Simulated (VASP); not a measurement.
# SrCd (P6_3mc) in VASP: single point with LDA

Aim: the single point of SrCd with LDA.

All numbers are computed with VASP 6.6.1; they aren't measurements. Logs are shortened: lines on timing, memory, paths and dates and some standing lists are left out, and cuts for length are marked.

### 1 The cell of the first run

The typed cell holds 4 atoms: a = 5.507 Å, b = 5.507 Å, c = 6.580 Å, α = 90.00°, β = 90.00°, γ = 120.00°.

### 2 Single point, LDA

Input file INCAR:

```
PREC = Accurate ; ENCUT = 500
EDIFF = 1E-6 ; ISMEAR = 1
SIGMA = 0.1 ; LREAL = False
LASPH = True ; NELM = 120
ALGO = Normal ; ISIF = 2
LWAVE = False ; LCHARG = False
NBANDS = 30 ; GGA_COMPAT = False
```

Input file KPOINTS:

```
Automatic mesh
0
Gamma
  6 6 4
```

Input file POSCAR:

```
SrCd
1.0
    5.5074010447      0.0000000000      0.0000000000
   -2.7537005223      4.7695492135      0.0000000000
    0.0000000000      0.0000000000      6.5796023405
Sr Cd
2 2
Direct
    0.3333333333      0.6666666667     -0.0623922600
    0.6666666667      0.3333333333      0.4376077400
    0.3333333333      0.6666666667      0.4373922600
    0.6666666667      0.3333333333      0.9373922600
```

Potentials or basis: VASP PAW LDA potentials, release 64 (Sr_sv, Cd).

On the command line:

```sh
$ cat potpaw_LDA.64/Sr_sv/POTCAR potpaw_LDA.64/Cd/POTCAR > POTCAR
$ mpirun -np 1 vasp_std > vasp.out
```

OUTCAR:

```text
PREC = Accurate
   ENCUT = 500
   EDIFF = 1E-6
   ISMEAR = 1
   LREAL = False
   LASPH = True
   NELM = 120
   ISIF = 2

 ion  position               nearest neighbor table
   1  0.333  0.667  0.938-   4 3.18   4 3.18   4 3.18   3 3.29   3 3.29   2 4.58   2 4.58   2 4.58
                             2 4.58   2 4.58   2 4.58
   2  0.667  0.333  0.438-   3 3.18   3 3.18   3 3.18   4 3.29   4 3.29   1 4.58   1 4.58   1 4.58
                             1 4.58   1 4.58   1 4.58
   3  0.333  0.667  0.437-   2 3.18   2 3.18   2 3.18   1 3.29   1 3.29
   4  0.667  0.333  0.937-   1 3.18   1 3.18   1 3.18   2 3.29   2 3.29

  LATTYP: Found a hexagonal cell.
 ALAT       =     5.5074010447
 C/A-ratio  =     1.1946837151

  Lattice vectors:

 A1 = (   5.5074010447,   0.0000000000,   0.0000000000)
 A2 = (  -2.7537005223,   4.7695492135,   0.0000000000)
 A3 = (   0.0000000000,   0.0000000000,   6.5796023405)

Analysis of symmetry for initial positions (statically):
=====================================================================
 Subroutine PRICEL returns:
 Original cell was already a primitive cell.

 Routine SETGRP: Setting up the symmetry group for a
 hexagonal supercell.

 Subroutine GETGRP returns: Found 12 space group operations
 (whereof  6 operations were pure point group operations)
 out of a pool of 24 trial point group operations.

The static configuration has the point symmetry C_3v.
 The point group associated with its full space group is C_6v.

Analysis of symmetry for dynamics (positions and initial velocities):
=====================================================================
 Subroutine PRICEL returns:
 Original cell was already a primitive cell.

 Routine SETGRP: Setting up the symmetry group for a
 hexagonal supercell.

 Subroutine GETGRP returns: Found 12 space group operations
 (whereof  6 operations were pure point group operations)
 out of a pool of 24 trial point group operations.

The dynamic configuration has the point symmetry C_3v.
 The point group associated with its full space group is C_6v.

 Subroutine INISYM returns: Found 12 space group operations
 (whereof  6 operations are pure point group operations),
 and found     1 'primitive' translations

----------------------------------------------------------------------------------------

                                     Primitive cell

  volume of cell :     172.8318

  direct lattice vectors                    reciprocal lattice vectors
     5.507401045  0.000000000  0.000000000     0.181573848  0.104831710  0.000000000
    -2.753700522  4.769549214  0.000000000     0.000000000  0.209663420  0.000000000
     0.000000000  0.000000000  6.579602341     0.000000000  0.000000000  0.151984869

  length of vectors
     5.507401045  5.507401045  6.579602341     0.209663420  0.209663420  0.151984869

  position of ions in fractional coordinates (direct lattice)
     0.333333333  0.666666667  0.937607740
     0.666666667  0.333333333  0.437607740
     0.333333333  0.666666667  0.437392260
     0.666666667  0.333333333  0.937392260

  ion indices of the primitive-cell ions
   primitive index   ion index
                 1           1
                 2           2
                 3           3
                 4           4

----------------------------------------------------------------------------------------

 KPOINTS: Automatic mesh

Automatic generation of k-mesh.
 Grid dimensions read from file:
 generate k-points for:    6    6    4

 Generating k-lattice:

  Cartesian coordinates                     Fractional coordinates (reciprocal lattice)
     0.030262308  0.017471952  0.000000000     0.166666667 -0.000000000  0.000000000
     0.000000000  0.034943903  0.000000000     0.000000000  0.166666667  0.000000000
     0.000000000  0.000000000  0.037996217     0.000000000  0.000000000  0.250000000

  Length of vectors
     0.034943903  0.034943903  0.037996217

  Shift w.r.t. Gamma in fractional coordinates (k-lattice)
     0.000000000  0.000000000  0.000000000

 Subroutine IBZKPT returns following result:
 ===========================================

 Found     21 irreducible k-points:

 Following reciprocal coordinates:
            Coordinates               Weight
  0.000000  0.000000  0.000000      1.000000
  0.166667  0.000000  0.000000      6.000000
  0.333333  0.000000  0.000000      6.000000
  0.500000  0.000000  0.000000      3.000000
  0.166667  0.166667  0.000000      6.000000
  0.333333  0.166667  0.000000     12.000000
[... 13 lines left out ...]
  0.333333  0.166667  0.500000     12.000000
  0.333333  0.333333  0.500000      2.000000
   k-points           NKPTS =     21   k-points in BZ     NKDIM =     21   number of bands    NBANDS=     30
   number of dos      NEDOS =    301   number of ions     NIONS =      4
   total plane-waves  NPLWV =  76800
   dimension x,y,z NGX =    40 NGY =   40 NGZ =   48
   dimension x,y,z NGXF=    80 NGYF=   80 NGZF=   96
   ions per type =               2   2
   NGX,Y,Z   is equivalent  to a cutoff of  12.07, 12.07, 12.13 a.u.
   NGXF,Y,Z  is equivalent  to a cutoff of  24.15, 24.15, 24.26 a.u.
 SYSTEM =  unknown system
   PREC   = accura    normal or accurate (medium, high low for compatibility)
   ISTART =      0    job   : 0-new  1-cont  2-samecut
   ICHARG =      2    charge: 1-file 2-atom 10-const
   ISPIN  =      1    spin polarized calculation?
   LNONCOLLINEAR =      F non collinear calculations
   LSORBIT =      F    spin-orbit coupling
   LASPH  =      T    aspherical Exc in radial PAW
   ENCUT  =  500.0 eV  36.75 Ry    6.06 a.u.  10.04 10.04 12.00*2*pi/ulx,y,z
   NELM   =    120;   NELMIN=  2; NELMDL= -5     # of ELM steps
   EDIFF  = 0.1E-05   stopping-criterion for ELM
   LREAL  =      F    real-space projection
   EDIFFG = 0.1E-04   stopping-criterion for IOM
   NSW    =      0    number of steps for IOM
   IBRION =     -1    ionic relax: 0-MD 1-quasi-New 2-CG
   NFREE  =      0    steps in history (QN), initial steepest desc. (CG)
   ISIF   =      2    stress and relaxation
   ISYM   =      2    0-nonsym 1-usesym 2-fastsym
   POTIM  = 0.5000    time-step for ionic-motion
   TEBEG  =    0.0;   TEEND  =   0.0 temperature during run
   PSTRESS=    0.0 pullay stress
   NELECT =      44.0000    total number of electrons
   NUPDOWN=      -1.0000    fix difference up-down
   EMIN   =  10.00;   EMAX   =-10.00  energy-range for DOS
   EFERMI =   0.00;   METHOD = LEGACY
   ISMEAR =     1;   SIGMA  =   0.10  broadening in eV -4-tet -1-fermi 0-gaus
   EFERMI_NEDOS =   21; number of points for ismear=-14 and -15
   IALGO  =     38    algorithm
   IMIX   =      4    mixing-type and parameters
     AMIX     =   0.40;   BMIX     =  1.00
     AMIX_MAG =   1.60;   BMIX_MAG =  1.00
  volume/ion in A,a.u.               =      43.21       291.58
  Fermi-wavevector in a.u.,A,eV,Ry     =   1.037571  1.960725 14.647401  1.076554
  Thomas-Fermi vector in A             =   2.172015
   LORBIT       =      0    0 simple, 1 ext, 2 COOP (PROOUT), +10 PAW based schemes
   GGA     = CA    functional components
   LHFCALC =     F    Hartree Fock is set to
   AEXX    =    0.0000 exact exchange contribution
   IVDW    =     0    specifies the selected vdW correction
   LEPSILON=     F    determine dielectric tensor
   LRPA    =     F    only Hartree local field effects (RPA)
 non-spin polarized calculation
 Methfessel and Paxton  Order N= 1 SIGMA  =   0.10
  energy-cutoff  :      500.00
  volume of cell :      172.83
 maximum number of plane-waves:      4422
   NGX = 21   NGY = 21   NGZ = 23

 number of electron      44.0000001 magnetization

 Free energy of the ion-electron system (eV)
  ---------------------------------------------------
  ext. energy  EPLUGINS =         0.00000000
  ---------------------------------------------------
  free energy    TOTEN  =        -6.14312944 eV

  energy without entropy =       -6.14065048  energy(sigma->0) =       -6.14230312

 E-fermi :   0.9116     XC(G=0):  -8.0510

 val. band max:        0.8887752342   @ k =   0.3333   0.1667   0.2500
 cond. band min:       0.9181592780   @ k =   0.1667   0.0000   0.2500
 fundamental gap:      0.0293840438
 Fermi energy:         0.9115541317

 k-point     1 :       0.0000    0.0000    0.0000
  band No.  band energies     occupation
      1     -35.2252      2.00000
      2     -35.2192      2.00000
      3     -17.3802      2.00000
      4     -17.3802      2.00000
      5     -17.3606      2.00000
      6     -17.3486      2.00000
[... 22 lines left out ...]
     29       4.5132      0.00000
     30       4.5144      0.00000

 k-point     2 :       0.1667    0.0000    0.0000
  band No.  band energies     occupation
      1     -35.2247      2.00000
      2     -35.2194      2.00000
      3     -17.3818      2.00000
      4     -17.3815      2.00000
      5     -17.3555      2.00000
      6     -17.3527      2.00000
[... 22 lines left out ...]
     29       4.6450      0.00000
     30       4.7407      0.00000

 k-point     3 :       0.3333    0.0000    0.0000
  band No.  band energies     occupation
      1     -35.2237      2.00000
      2     -35.2202      2.00000
      3     -17.3849      2.00000
      4     -17.3838      2.00000
      5     -17.3611      2.00000
      6     -17.3445      2.00000
[... 22 lines left out ...]
     29       4.4317      0.00000
     30       4.7455      0.00000

 k-point     4 :       0.5000    0.0000    0.0000
  band No.  band energies     occupation
      1     -35.2228      2.00000
      2     -35.2208      2.00000
      3     -17.3862      2.00000
      4     -17.3849      2.00000
      5     -17.3654      2.00000
      6     -17.3432      2.00000
[... 517 lines left out ...]
     29       4.2161      0.00000
     30       4.2161      0.00000

 k-point    20 :       0.3333    0.1667    0.5000
  band No.  band energies     occupation
      1     -35.2217      2.00000
      2     -35.2217      2.00000
      3     -17.3923      2.00000
      4     -17.3923      2.00000
      5     -17.3659      2.00000
      6     -17.3659      2.00000
[... 22 lines left out ...]
     29       4.2887      0.00000
     30       4.2887      0.00000

 k-point    21 :       0.3333    0.3333    0.5000
  band No.  band energies     occupation
      1     -35.2217      2.00000
      2     -35.2217      2.00000
      3     -17.3937      2.00000
      4     -17.3937      2.00000
      5     -17.3675      2.00000
      6     -17.3675      2.00000
[... 22 lines left out ...]
     29       4.5591      0.00000
     30       4.5591      0.00000

------------------------ aborting loop because EDIFF is reached ----------------------------------------

  FORCE on cell =-STRESS in cart. coord.  units (eV):
  Direction    XX          YY          ZZ          XY          YZ          ZX
  --------------------------------------------------------------------------------------
  -------------------------------------------------------------------------------------
  Total        0.1059341      0.1059341      0.0643648      0.0000000      0.0000000      0.0000000
  in kB        0.9820253      0.9820253      0.5966715      0.0000000      0.0000000      0.0000000
  external PRESSURE =       0.8535740 kB  Pullay stress =       0.0000000 kB

 VOLUME and BASIS-vectors are now :
 -----------------------------------------------------------------------------
  energy-cutoff  :      500.00
  volume of cell :      172.83
      direct lattice vectors                 reciprocal lattice vectors
     5.507401045  0.000000000  0.000000000     0.181573848  0.104831710  0.000000000
    -2.753700522  4.769549214  0.000000000     0.000000000  0.209663420  0.000000000
     0.000000000  0.000000000  6.579602341     0.000000000  0.000000000  0.151984869

 POSITION                                       TOTAL-FORCE (eV/Angst)
 -----------------------------------------------------------------------------------
     -0.00000      3.17970      6.16909        -0.000000     -0.000000     -0.003358
      2.75370      1.58985      2.87928         0.000000      0.000000     -0.003358
     -0.00000      3.17970      2.87787        -0.000000      0.000000      0.003358
      2.75370      1.58985      6.16767         0.000000     -0.000000      0.003358
 -----------------------------------------------------------------------------------
    total drift:                               -0.000000      0.000000     -0.000020

  FREE ENERGIE OF THE ION-ELECTRON SYSTEM (eV)
  ---------------------------------------------------
  free  energy   TOTEN  =        -6.1431294359 eV

  energy  without entropy=       -6.1406504796  energy(sigma->0) =       -6.14230312
```

Run time: 2.1 min. Hardware: 1 thread of Intel Xeon (Emerald Rapids), shared host; peak memory 0.26 GiB.

What came out:

* Free energy: -6.1431 eV
* Pressure: 0.1 GPa
* Largest force: 0.003 eV/Å
* Band gap on the k mesh: zero (bands 22 and 23 overlap by 1.01 eV)

Forces in eV/Å, atoms in the order of the input:
```
Sr   0.000  0.000 -0.003
Sr   0.000  0.000 -0.003
Cd   0.000  0.000  0.003
Cd   0.000  0.000  0.003
```

The gap in the log of VASP goes by the Fermi energy; the results here count the filled bands.